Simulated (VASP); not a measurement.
# Ga4As3P (P-4m2) in VASP: further runs, part 2 of 2

VASP 6.6.1.

## (3) Single point, PBE

This run uses another cell than the first one, of 20.73 Å³/atom.

Contents of INCAR:

```
SYSTEM = Ga4As3P
PREC     = Accurate       ! precision mode
ENCUT    = 520            ! plane-wave cutoff, eV
EDIFF    = 1E-6           ! SCF threshold, eV
ISMEAR   = 0              ! smearing method
SIGMA    = 0.1            ! smearing width, eV
LREAL    = .False.        ! projectors in reciprocal space
LASPH    = .True.         ! aspherical terms in the spheres
NELM     = 80             ! most SCF steps
ALGO     = Normal         ! electronic algorithm
ISIF     = 2              ! what is computed and relaxed
LWAVE    = .False.        ! write WAVECAR
LCHARG   = .False.        ! write CHGCAR
GGA      = PE             ! functional
NBANDS   = 46             ! bands
```

Contents of KPOINTS:

```
regular mesh
0
Gamma
  4 4 2
  0 0 0
```

Contents of POSCAR:

```
Ga4As3P
1.0
    3.8849205900      0.0000000000      0.0000000000
    0.0000000000      3.8849205900      0.0000000000
    0.0000000000      0.0000000000     10.9882147800
Ga P As
4 1 3
Direct
    0.5000000000      0.0000000000      0.6250000000
    0.0000000000      0.5000000000      0.8750000000
    0.5000000000      0.0000000000      0.1250000000
    0.0000000000      0.5000000000      0.3750000000
    0.0000000000      0.0000000000      0.5000000000
    0.0000000000      0.0000000000      0.0000000000
    0.5000000000      0.5000000000      0.2500000000
    0.5000000000      0.5000000000      0.7500000000
```

Potentials or basis: VASP PAW PBE potentials, release 64 (Ga_d, P, As).

On the command line:

```sh
$ cat potpaw_PBE.64/Ga_d/POTCAR potpaw_PBE.64/P/POTCAR potpaw_PBE.64/As/POTCAR > POTCAR
$ mpirun -np 1 vasp_std > vasp.out
```

OUTCAR:

```text
SYSTEM = Ga4As3P
   PREC = Accurate
   ENCUT = 520
   EDIFF = 1E-6
   ISMEAR = 0
   LREAL = .False.
   LASPH = .True.
   NELM = 80
   ISIF = 2
   GGA = PE

 ion  position               nearest neighbor table
   1  0.500  0.000  0.625-   5 2.38   8 2.38   8 2.38   5 2.38
   2  0.000  0.500  0.875-   6 2.38   8 2.38   6 2.38   8 2.38
   3  0.500  0.000  0.125-   6 2.38   7 2.38   7 2.38   6 2.38
   4  0.000  0.500  0.375-   5 2.38   7 2.38   5 2.38   7 2.38
   5  0.000  0.000  0.500-   1 2.38   4 2.38   4 2.38   1 2.38
   6  0.000  0.000  0.000-   2 2.38   3 2.38   2 2.38   3 2.38
   7  0.500  0.500  0.250-   3 2.38   4 2.38   3 2.38   4 2.38
   8  0.500  0.500  0.750-   1 2.38   2 2.38   1 2.38   2 2.38

  LATTYP: Found a simple tetragonal cell.
 ALAT       =     3.8849205900
 C/A-ratio  =     2.8284271262

  Lattice vectors:

 A1 = (   3.8849205900,   0.0000000000,   0.0000000000)
 A2 = (   0.0000000000,   3.8849205900,   0.0000000000)
 A3 = (   0.0000000000,   0.0000000000,  10.9882147800)

Analysis of symmetry for initial positions (statically):
=====================================================================
 Subroutine PRICEL returns:
 Original cell was already a primitive cell.

 Routine SETGRP: Setting up the symmetry group for a
 simple tetragonal supercell.

 Subroutine GETGRP returns: Found  8 space group operations
 (whereof  8 operations were pure point group operations)
 out of a pool of 16 trial point group operations.

The static configuration has the point symmetry D_2d.

Analysis of symmetry for dynamics (positions and initial velocities):
=====================================================================
 Subroutine PRICEL returns:
 Original cell was already a primitive cell.

 Routine SETGRP: Setting up the symmetry group for a
 simple tetragonal supercell.

 Subroutine GETGRP returns: Found  8 space group operations
 (whereof  8 operations were pure point group operations)
 out of a pool of 16 trial point group operations.
[... 125 lines left out ...]
   GGA     = PE    functional components
   LHFCALC =     F    Hartree Fock is set to
   AEXX    =    0.0000 exact exchange contribution
   IVDW    =     0    specifies the selected vdW correction
   LEPSILON=     F    determine dielectric tensor
   LRPA    =     F    only Hartree local field effects (RPA)
 non-spin polarized calculation
 Gauss-broadening in eV      SIGMA  =   0.10
  energy-cutoff  :      520.00
  volume of cell :      165.84
 maximum number of plane-waves:      4492
 NGX is ok and might be reduce to    30

 number of electron      71.9999953 magnetization

 Free energy of the ion-electron system (eV)
  ---------------------------------------------------
  ext. energy  EPLUGINS =         0.00000000
  ---------------------------------------------------
  free energy    TOTEN  =       -33.14570478 eV

  energy without entropy =      -33.14570478  energy(sigma->0) =      -33.14570478

 E-fermi :   5.1818     XC(G=0):  -9.9078

 val. band max:        4.7060107833   @ k =   0.0000   0.0000   0.0000
 cond. band min:       5.9983529524   @ k =   0.0000   0.0000   0.0000
 fundamental gap:      1.2923421691
 Fermi energy:         5.1817957289

 k-point     1 :       0.0000    0.0000    0.0000
  band No.  band energies     occupation
      1     -10.3548      2.00000
      2     -10.2907      2.00000
      3     -10.2195      2.00000
      4     -10.2195      2.00000
      5     -10.2195      2.00000
      6     -10.1870      2.00000
[... 577 lines left out ...]
     45      12.9886      0.00000
     46      13.2768      0.00000

------------------------ aborting loop because EDIFF is reached ----------------------------------------

  FORCE on cell =-STRESS in cart. coord.  units (eV):
  Direction    XX          YY          ZZ          XY          YZ          ZX
  --------------------------------------------------------------------------------------
  -------------------------------------------------------------------------------------
  Total        9.5046624      9.5046624      8.2580176      0.0000000      0.0000000      0.0000000
  in kB       91.8239235     91.8239235     79.7801697      0.0000000      0.0000000      0.0000000
  external PRESSURE =      87.8093389 kB  Pullay stress =       0.0000000 kB

 VOLUME and BASIS-vectors are now :
 -----------------------------------------------------------------------------
  energy-cutoff  :      520.00
  volume of cell :      165.84
      direct lattice vectors                 reciprocal lattice vectors
     3.884920590  0.000000000  0.000000000     0.257405519  0.000000000  0.000000000
     0.000000000  3.884920590  0.000000000     0.000000000  0.257405519  0.000000000
     0.000000000  0.000000000 10.988214780     0.000000000  0.000000000  0.091006594

 POSITION                                       TOTAL-FORCE (eV/Angst)
 -----------------------------------------------------------------------------------
      1.94246      0.00000      6.86763         0.000000     -0.000000     -0.850326
      0.00000      1.94246      9.61469         0.000000      0.000000     -0.011594
      1.94246      0.00000      1.37353        -0.000000     -0.000000      0.011594
      0.00000      1.94246      4.12058         0.000000     -0.000000      0.850326
      0.00000      0.00000      5.49411         0.000000     -0.000000      0.000000
      0.00000      0.00000      0.00000         0.000000     -0.000000      0.000000
      1.94246      1.94246      2.74705         0.000000     -0.000000      0.065284
      1.94246      1.94246      8.24116         0.000000     -0.000000     -0.065284
 -----------------------------------------------------------------------------------
    total drift:                                0.000000      0.000000      0.000000

  FREE ENERGIE OF THE ION-ELECTRON SYSTEM (eV)
  ---------------------------------------------------
  free  energy   TOTEN  =       -33.1457047847 eV

  energy  without entropy=      -33.1457047847  energy(sigma->0) =      -33.14570478
```

OSZICAR:

```text
N       E                     dE             d eps       ncg     rms          rms(c)
DAV:   1     0.650033457377E+03    0.65003E+03   -0.32951E+04  1210   0.232E+03
DAV:   2     0.722246980281E+02   -0.57781E+03   -0.55632E+03  1176   0.617E+02
DAV:   3    -0.278954861788E+02   -0.10012E+03   -0.97326E+02  1284   0.175E+02
DAV:   4    -0.338006507438E+02   -0.59052E+01   -0.58683E+01  1336   0.433E+01
DAV:   5    -0.339776179423E+02   -0.17697E+00   -0.17668E+00  1404   0.738E+00    0.707E+00
DAV:   6    -0.332349674772E+02    0.74265E+00   -0.12727E+00  1564   0.129E+01    0.410E+00
DAV:   7    -0.331420721125E+02    0.92895E-01   -0.83839E-01  1298   0.394E+00    0.130E+00
DAV:   8    -0.331451055807E+02   -0.30335E-02   -0.16471E-01  1396   0.419E+00    0.298E-01
DAV:   9    -0.331450449896E+02    0.60591E-04   -0.20911E-02  1430   0.201E+00    0.104E-01
DAV:  10    -0.331453680558E+02   -0.32307E-03   -0.39200E-03  1296   0.577E-01    0.683E-02
DAV:  11    -0.331456454265E+02   -0.27737E-03   -0.70228E-04  1558   0.213E-01    0.303E-02
DAV:  12    -0.331456915417E+02   -0.46115E-04   -0.10418E-04  1292   0.107E-01    0.125E-02
DAV:  13    -0.331457039691E+02   -0.12427E-04   -0.31781E-05  1320   0.434E-02    0.474E-03
DAV:  14    -0.331457047847E+02   -0.81563E-06   -0.36984E-06  1216   0.235E-02
   1 F= -.33145705E+02 E0= -.33145705E+02  d E =-.605759E-12
```

It took 45 s on 1 thread of Intel Xeon 6975P-C (Granite Rapids), shared host; peak memory 0.29 GiB.

What came out:

```
Free energy            : -33.1457 eV
Pressure               : 8.8 GPa
Largest force          : 0.850 eV/Å
Band gap on the k mesh : 1.29 eV
```

Forces on the atoms (eV/Å):
```
Ga   0.000  0.000 -0.850
Ga   0.000  0.000 -0.012
Ga   0.000  0.000  0.012
Ga   0.000  0.000  0.850
P    0.000  0.000  0.000
As   0.000  0.000  0.000
As   0.000  0.000  0.065
As   0.000  0.000 -0.065
```

Stress tensor (GPa, compression positive):
```
9.18 0.00 0.00
0.00 9.18 0.00
0.00 0.00 7.98
```

Caveat: the cell stands under pressure. A k mesh can miss the band edges.

## (4) Single point, PBE

Contents of INCAR:

```
ALGO = Normal
EDIFF = 1E-7
ENCUT = 520
GGA = PE
ISIF = 2
ISMEAR = 0
LASPH = True
LCHARG = True
LELF = True
LREAL = False
LVHAR = True
LWAVE = False
NBANDS = 46
NELM = 100
PREC = Accurate
SIGMA = 0.1
```

Contents of KPOINTS:

```
k-points
0
Gamma
  4 4 2
```

Contents of POSCAR:

```
Ga4As3P
1.0
    4.0357087643      0.0000000000      0.0000000000
    0.0000000000      4.0357087643      0.0000000000
    0.0000000000      0.0000000000     11.2582631174
Ga P As
4 1 3
Direct
    0.5000000000      0.0000000000      0.6186276948
    0.0000000000      0.5000000000      0.8728356486
    0.5000000000      0.0000000000      0.1271643514
    0.0000000000      0.5000000000      0.3813723052
    0.0000000000      0.0000000000      0.5000000000
    0.0000000000      0.0000000000      0.0000000000
    0.5000000000      0.5000000000      0.2541806193
    0.5000000000      0.5000000000      0.7458193807
```

On the command line:

```sh
$ cat potpaw_PBE.64/Ga_d/POTCAR potpaw_PBE.64/P/POTCAR potpaw_PBE.64/As/POTCAR > POTCAR
$ mpirun -np 1 vasp_std > vasp.out
```

It took 54 s on 1 thread of Intel Xeon 6975P-C (Granite Rapids), shared host; peak memory 0.3 GiB.

Results (log left out):

| Item | Value |
| --- | --- |
| Free energy | -33.6708 eV |
| Pressure | 0.3 GPa |
| Largest force | 0.053 eV/Å |
| Band gap on the k mesh | 0.47 eV |

Forces on the atoms (eV/Å):
```
Ga   0.000  0.000 -0.053
Ga   0.000  0.000 -0.005
Ga   0.000  0.000  0.005
Ga   0.000  0.000  0.053
P    0.000  0.000  0.000
As   0.000  0.000  0.000
As   0.000  0.000  0.015
As   0.000  0.000 -0.015
```

Stress tensor (GPa, compression positive):
```
0.32 0.00 0.00
0.00 0.32 0.00
0.00 0.00 0.21
```

Levels at points of the mesh, in eV from the valence-band top:
```csv
k point,band 32,band 33,band 34,band 35,band 36,band 37,band 38,band 39,band 40,band 41
"(0.00, 0.00, 0.00)",-1.56,-1.56,-0.04,-0.04,0.00,0.47,1.46,1.48,1.94,2.04
"(0.50, 0.00, 0.00)",-1.12,-1.08,-1.07,-1.05,-1.03,0.99,0.99,2.51,2.75,4.50
"(0.50, 0.50, 0.00)",-3.21,-2.60,-2.54,-2.54,-2.50,1.45,1.68,1.72,1.72,4.53
"(0.00, 0.00, 0.50)",-1.87,-0.77,-0.77,-0.56,-0.56,1.32,1.47,2.12,2.29,2.30
"(0.50, 0.00, 0.50)",-2.17,-1.61,-1.08,-1.07,-1.06,1.87,2.06,2.06,2.10,4.47
"(0.50, 0.50, 0.50)",-2.96,-2.96,-2.95,-2.87,-2.85,2.49,2.61,2.67,2.79,2.79
```

Caveat: semilocal functionals underestimate gaps, and a narrow one can read as zero.

## (5) Summary

```tsv
cell	k mesh	smearing	gap on the mesh (eV)	pressure (GPa)	largest force (eV/Å)
a = 4.019, b = 4.019, c = 11.371 Å, 8 atoms, atomic positions A	10 × 10 × 4	gaussian 0.02 eV	0.47	0.1	0.01
a = 3.885, b = 3.885, c = 10.988 Å, 8 atoms, atomic positions B	4 × 4 × 2	gaussian 0.1 eV	1.29	8.8	0.85
a = 4.036, b = 4.036, c = 11.258 Å, 8 atoms, atomic positions C	4 × 4 × 2	gaussian 0.1 eV	0.47	0.3	0.05
```

Alike in all rows: task single point; level PBE; potentials or basis VASP PAW PBE potentials, release 64 (Ga_d, P, As); no spin polarisation; cutoff (eV) 520.

Caveats: semilocal functionals underestimate gaps, and a narrow one can read as zero (at least some runs); the cell stands under pressure (at least some runs).

Absolute energies hang on the potentials; compare differences alone.
